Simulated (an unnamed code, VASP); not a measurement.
# One calculation of InSe, two programs

```xyz
4
Lattice="3.9536 0.0000 0.0000 -1.9768 3.4239 0.0000 0.0000 0.0000 26.3400" Properties=species:S:1:pos:R:3 pbc="T T T"
Se    0.0000    0.0000   13.3528
Se    0.0000    0.0000   18.7286
In    1.9768    1.1413   14.6647
In    1.9768    1.1413   17.4285
```

Alike in both runs: task single point; functional PBEsol; dispersion D4; k mesh 12 × 12 × 1; occupations gaussian, width 0.04 eV; no spin polarisation.

|  | VASP | unnamed code |
| --- | --- | --- |
| version | VASP 6.6.1 | unnamed code |
| potentials or method | VASP PAW PBE potentials, release 64 (Se, In_d), cutoff 400 eV | scalar-relativistic, plane waves, PAW |
| valence electrons in the cell | 38 | 58 |

VASP gave:

```
gap on the k mesh at the Fermi level (eV) : 1.83
least direct gap on the mesh (eV)         : 1.91
rms of the force components (eV/Å)        : 0.025
```

Estimate the unnamed code's values.

gap on the k mesh at the Fermi level (eV): 1.84; least direct gap on the mesh (eV): 1.92; rms of the force components (eV/Å): 0.029.

VASP's potentials were made for PBE, not for PBEsol, and the unnamed code warns of the same on its side. VASP's potentials hold 38 valence electrons a cell and the unnamed code's 58, so a difference there can come from the potentials and not from the codes.

Run times:

- unnamed code: 13 s of wall time on 2 threads of an Arm Neoverse V2, started by `dft run input.yaml --threads 2 --pin off --max-ram 5120MiB --backend cpu --events-out ev --progress --plain --runs-dir out`.

Each run was timed once on a shared host, so it is rough. A run may also have computed things that aren't shown. The unnamed code was a development build.
